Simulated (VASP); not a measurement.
# O (Fd-3m) in VASP: single point with PBEsol

Aim: the single point of O with PBEsol.

Everything below comes from runs of VASP 6.6.1. Logs are shortened: lines on timing, memory, paths and dates and some standing lists are left out, and cuts for length are marked.

## Step 1: The cell of the first run

Symmetry: Fd-3m, No. 227, cubic system. The conventional cell has a = 4.342 Å, b = 4.342 Å, c = 4.342 Å, α = 90.00°, β = 90.00°, γ = 90.00°. O (site symmetry -43m) has 4 O at 1.88 Å within 2.5 Å.

## Step 2: Single point, PBEsol

File INCAR:

```
SYSTEM = O
PREC = Accurate
ENCUT = 600
EDIFF = 1E-6
ISMEAR = 1
SIGMA = 0.1
LREAL = .False.
LASPH = .True.
NELM = 120
ALGO = Normal
ISIF = 2
LWAVE = .False.
LCHARG = .True.
GGA = PS
LELF = .True.
LVHAR = .True.
NBANDS = 13
GGA_COMPAT = .False.
```

File KPOINTS:

```
Automatic mesh
0
Gamma
  9 9 9
  0 0 0
```

File POSCAR:

```
O
1.0
    0.0000000000      2.1708564400      2.1708564400
    2.1708564400      0.0000000000      2.1708564400
    2.1708564400      2.1708564400      0.0000000000
O
2
Direct
    0.2500000000      0.2500000000      0.2500000000
    0.0000000000      0.0000000000      0.0000000000
```

Potentials or basis: VASP PAW PBE potentials, release 64 (O).

The run is started by

```
> cat potpaw_PBE.64/O/POTCAR > POTCAR
> mpirun -np 1 vasp_std > vasp.out
```

OUTCAR:

```text
SYSTEM = O
   PREC = Accurate
   ENCUT = 600
   EDIFF = 1E-6
   ISMEAR = 1
   LREAL = .False.
   LASPH = .True.
   NELM = 120
   ISIF = 2
   GGA = PS

 ion  position               nearest neighbor table
   1  0.250  0.250  0.250-   2 1.88   2 1.88   2 1.88   2 1.88
   2  0.000  0.000  0.000-   1 1.88   1 1.88   1 1.88   1 1.88

  LATTYP: Found a face centered cubic cell.
 ALAT       =     4.3417128800

  Lattice vectors:

 A1 = (   0.0000000000,   2.1708564400,   2.1708564400)
 A2 = (   2.1708564400,   0.0000000000,   2.1708564400)
 A3 = (   2.1708564400,   2.1708564400,   0.0000000000)

Analysis of symmetry for initial positions (statically):
=====================================================================
 Subroutine PRICEL returns:
 Original cell was already a primitive cell.

 Routine SETGRP: Setting up the symmetry group for a
 face centered cubic supercell.

 Subroutine GETGRP returns: Found 48 space group operations
 (whereof 24 operations were pure point group operations)
 out of a pool of 48 trial point group operations.

The static configuration has the point symmetry T_d .
 The point group associated with its full space group is O_h .

Analysis of symmetry for dynamics (positions and initial velocities):
=====================================================================
 Subroutine PRICEL returns:
 Original cell was already a primitive cell.

 Routine SETGRP: Setting up the symmetry group for a
 face centered cubic supercell.

 Subroutine GETGRP returns: Found 48 space group operations
 (whereof 24 operations were pure point group operations)
 out of a pool of 48 trial point group operations.

The dynamic configuration has the point symmetry T_d .
 The point group associated with its full space group is O_h .

 Subroutine INISYM returns: Found 48 space group operations
 (whereof 24 operations are pure point group operations),
 and found     1 'primitive' translations

----------------------------------------------------------------------------------------

                                     Primitive cell

  volume of cell :      20.4608

  direct lattice vectors                    reciprocal lattice vectors
     0.000000000  2.170856440  2.170856440    -0.230323844  0.230323844  0.230323844
     2.170856440  0.000000000  2.170856440     0.230323844 -0.230323844  0.230323844
     2.170856440  2.170856440  0.000000000     0.230323844  0.230323844 -0.230323844

  length of vectors
     3.070054619  3.070054619  3.070054619     0.398932600  0.398932600  0.398932600

  position of ions in fractional coordinates (direct lattice)
     0.250000000  0.250000000  0.250000000
     0.000000000  0.000000000  0.000000000

  ion indices of the primitive-cell ions
   primitive index   ion index
                 1           1
                 2           2

----------------------------------------------------------------------------------------

 KPOINTS: Automatic mesh

Automatic generation of k-mesh.
 Grid dimensions read from file:
 generate k-points for:    9    9    9

 Generating k-lattice:

  Cartesian coordinates                     Fractional coordinates (reciprocal lattice)
    -0.025591538  0.025591538  0.025591538     0.111111111  0.000000000  0.000000000
     0.025591538 -0.025591538  0.025591538     0.000000000  0.111111111  0.000000000
     0.025591538  0.025591538 -0.025591538     0.000000000  0.000000000  0.111111111

  Length of vectors
     0.044325844  0.044325844  0.044325844

  Shift w.r.t. Gamma in fractional coordinates (k-lattice)
     0.000000000  0.000000000  0.000000000

 Subroutine IBZKPT returns following result:
 ===========================================

 Found     35 irreducible k-points:

 Following reciprocal coordinates:
            Coordinates               Weight
  0.000000  0.000000  0.000000      1.000000
  0.111111  0.000000  0.000000      8.000000
  0.222222  0.000000  0.000000      8.000000
  0.333333  0.000000  0.000000      8.000000
  0.444444  0.000000  0.000000      8.000000
  0.111111  0.111111  0.000000      6.000000
[... 16 lines left out ...]
 -0.333333  0.333333  0.000000     12.000000
  0.444444  0.444444  0.000000      6.000000
 [... further k-points ...]
   k-points           NKPTS =     35   k-points in BZ     NKDIM =     35   number of bands    NBANDS=     13
   number of dos      NEDOS =    301   number of ions     NIONS =      2
   total plane-waves  NPLWV =  21952
   dimension x,y,z NGX =    28 NGY =   28 NGZ =   28
   dimension x,y,z NGXF=    56 NGYF=   56 NGZF=   56
   ions per type =               2
   NGX,Y,Z   is equivalent  to a cutoff of  15.16, 15.16, 15.16 a.u.
   NGXF,Y,Z  is equivalent  to a cutoff of  30.32, 30.32, 30.32 a.u.
 SYSTEM =  O
   PREC   = accura    normal or accurate (medium, high low for compatibility)
   ISTART =      0    job   : 0-new  1-cont  2-samecut
   ICHARG =      2    charge: 1-file 2-atom 10-const
   ISPIN  =      1    spin polarized calculation?
   LNONCOLLINEAR =      F non collinear calculations
   LSORBIT =      F    spin-orbit coupling
   LASPH  =      T    aspherical Exc in radial PAW
   ENCUT  =  600.0 eV  44.10 Ry    6.64 a.u.   6.13  6.13  6.13*2*pi/ulx,y,z
   NELM   =    120;   NELMIN=  2; NELMDL= -5     # of ELM steps
   EDIFF  = 0.1E-05   stopping-criterion for ELM
   LREAL  =      F    real-space projection
   EDIFFG = 0.1E-04   stopping-criterion for IOM
   NSW    =      0    number of steps for IOM
   IBRION =     -1    ionic relax: 0-MD 1-quasi-New 2-CG
   NFREE  =      0    steps in history (QN), initial steepest desc. (CG)
   ISIF   =      2    stress and relaxation
   ISYM   =      2    0-nonsym 1-usesym 2-fastsym
   POTIM  = 0.5000    time-step for ionic-motion
   TEBEG  =    0.0;   TEEND  =   0.0 temperature during run
   PSTRESS=    0.0 pullay stress
   NELECT =      12.0000    total number of electrons
   NUPDOWN=      -1.0000    fix difference up-down
   EMIN   =  10.00;   EMAX   =-10.00  energy-range for DOS
   EFERMI =   0.00;   METHOD = LEGACY
   ISMEAR =     1;   SIGMA  =   0.10  broadening in eV -4-tet -1-fermi 0-gaus
   EFERMI_NEDOS =   21; number of points for ismear=-14 and -15
   IALGO  =     38    algorithm
   IMIX   =      4    mixing-type and parameters
     AMIX     =   0.40;   BMIX     =  1.00
     AMIX_MAG =   1.60;   BMIX_MAG =  1.00
  volume/ion in A,a.u.               =      10.23        69.04
  Fermi-wavevector in a.u.,A,eV,Ry     =   1.370337  2.589562 25.549351  1.877824
  Thomas-Fermi vector in A             =   2.496132
   LORBIT       =      0    0 simple, 1 ext, 2 COOP (PROOUT), +10 PAW based schemes
   GGA     = PS    functional components
   LHFCALC =     F    Hartree Fock is set to
   AEXX    =    0.0000 exact exchange contribution
   IVDW    =     0    specifies the selected vdW correction
   LEPSILON=     F    determine dielectric tensor
   LRPA    =     F    only Hartree local field effects (RPA)
 non-spin polarized calculation
 Methfessel and Paxton  Order N= 1 SIGMA  =   0.10
  energy-cutoff  :      600.00
  volume of cell :       20.46
 maximum number of plane-waves:       701
 NGX is ok and might be reduce to    28

 number of electron      12.0000001 magnetization

 Free energy of the ion-electron system (eV)
  ---------------------------------------------------
  ext. energy  EPLUGINS =         0.00000000
  ---------------------------------------------------
  free energy    TOTEN  =        -6.76151788 eV

  energy without entropy =       -6.76161669  energy(sigma->0) =       -6.76155081

 E-fermi :   0.8094     XC(G=0): -10.4670

 val. band max:        0.8062952052   @ k =   0.4444   0.1111   0.0000
 cond. band min:       0.8741951908   @ k =  -0.1111   0.1111   0.0000
 fundamental gap:      0.0678999856
 Fermi energy:         0.8094000018

 k-point     1 :       0.0000    0.0000    0.0000
  band No.  band energies     occupation
      1     -20.9665      2.00000
      2     -12.4889      2.00000
      3      -3.1523      2.00000
      4      -3.1523      2.00000
      5      -3.1523      2.00000
      6       0.1212      2.00000
      7       0.1212      2.00000
      8       0.1212      2.00000
      9      10.5109      0.00000
     10      24.4590      0.00000
     11      24.4590      0.00000
     12      24.4590      0.00000
     13      24.9666      0.00000

 k-point     2 :       0.1111    0.0000    0.0000
  band No.  band energies     occupation
      1     -20.8150      2.00000
      2     -12.7869      2.00000
      3      -3.3041      2.00000
      4      -3.3041      2.00000
      5      -3.2806      2.00000
      6       0.2756      2.00000
      7       0.2971      2.00000
      8       0.2971      2.00000
      9      10.9152      0.00000
     10      22.8421      0.00000
     11      22.8421      0.00000
     12      22.8982      0.00000
     13      27.1347      0.00000

 k-point     3 :       0.2222    0.0000    0.0000
  band No.  band energies     occupation
      1     -20.3844      2.00000
      2     -13.5675      2.00000
      3      -3.6607      2.00000
      4      -3.6306      2.00000
      5      -3.6306      2.00000
      6       0.6780      2.06874
      7       0.6780      2.06874
      8       0.7900      1.32085
      9      11.8720      0.00000
     10      20.6403      0.00000
     11      21.6656      0.00000
     12      21.6656      0.00000
     13      28.1628      0.00000
[... 305 lines left out ...]
 k-point    23 :      -0.3333    0.3333    0.0000
  band No.  band energies     occupation
      1     -18.2604      2.00000
      2     -16.3818      2.00000
      3      -6.0921      2.00000
      4      -4.7156      2.00000
      5      -1.9501      2.00000
      6       0.3780      2.00000
      7       1.9843     -0.00000
      8       2.3527     -0.00000
      9      13.6499      0.00000
     10      15.3235      0.00000
     11      21.5823      0.00000
     12      23.0790      0.00000
     13      30.2517      0.00000

 k-point    24 :       0.4444    0.4444    0.0000
  band No.  band energies     occupation
      1     -18.0298      2.00000
      2     -16.6547      2.00000
      3      -5.2338      2.00000
      4      -5.2338      2.00000
      5      -1.5275      2.00000
      6      -1.3588      2.00000
      7       2.5851     -0.00000
      8       2.5851     -0.00000
      9      13.9056      0.00000
     10      14.2347      0.00000
     11      24.4472      0.00000
     12      24.4472      0.00000
     13      28.4133      0.00000

 [... further k-points ...]

------------------------ aborting loop because EDIFF is reached ----------------------------------------

  FORCE on cell =-STRESS in cart. coord.  units (eV):
  Direction    XX          YY          ZZ          XY          YZ          ZX
  --------------------------------------------------------------------------------------
  -------------------------------------------------------------------------------------
  Total       -0.0486964     -0.0486964     -0.0486964      0.0000000      0.0000000      0.0000000
  in kB       -3.8131559     -3.8131559     -3.8131559      0.0000000      0.0000000      0.0000000
  external PRESSURE =      -3.8131559 kB  Pullay stress =       0.0000000 kB

 VOLUME and BASIS-vectors are now :
 -----------------------------------------------------------------------------
  energy-cutoff  :      600.00
  volume of cell :       20.46
      direct lattice vectors                 reciprocal lattice vectors
     0.000000000  2.170856440  2.170856440    -0.230323844  0.230323844  0.230323844
     2.170856440  0.000000000  2.170856440     0.230323844 -0.230323844  0.230323844
     2.170856440  2.170856440  0.000000000     0.230323844  0.230323844 -0.230323844

 POSITION                                       TOTAL-FORCE (eV/Angst)
 -----------------------------------------------------------------------------------
      1.08543      1.08543      1.08543         0.000000      0.000000      0.000000
      0.00000      0.00000      0.00000        -0.000000     -0.000000     -0.000000
 -----------------------------------------------------------------------------------
    total drift:                                0.000000      0.000000      0.000000

  FREE ENERGIE OF THE ION-ELECTRON SYSTEM (eV)
  ---------------------------------------------------
  free  energy   TOTEN  =        -6.7615178760 eV

  energy  without entropy=       -6.7616166891  energy(sigma->0) =       -6.76155081
```

Wall time 17 s (1 thread of Intel Xeon (Emerald Rapids), shared host); peak memory 0.15 GiB.

What came out:

- Free energy: -6.7615 eV
- Pressure: -0.4 GPa
- Band gap on the k mesh: zero (bands 6 and 7 overlap by 1.11 eV)

Levels at points of the mesh, in eV from the Fermi level:
```
           k point  band 2  band 3  band 4  band 5  band 6  band 7  band 8  band 9  band 10  band 11
(0.00, 0.00, 0.00)  -13.30   -3.96   -3.96   -3.96   -0.69   -0.69   -0.69    9.70    23.65    23.65
```

Caveat: the PAW data sets were made with another functional, which shifts forces and pressure a little.

The gap in the log of VASP goes by the Fermi energy; the results here count the filled bands.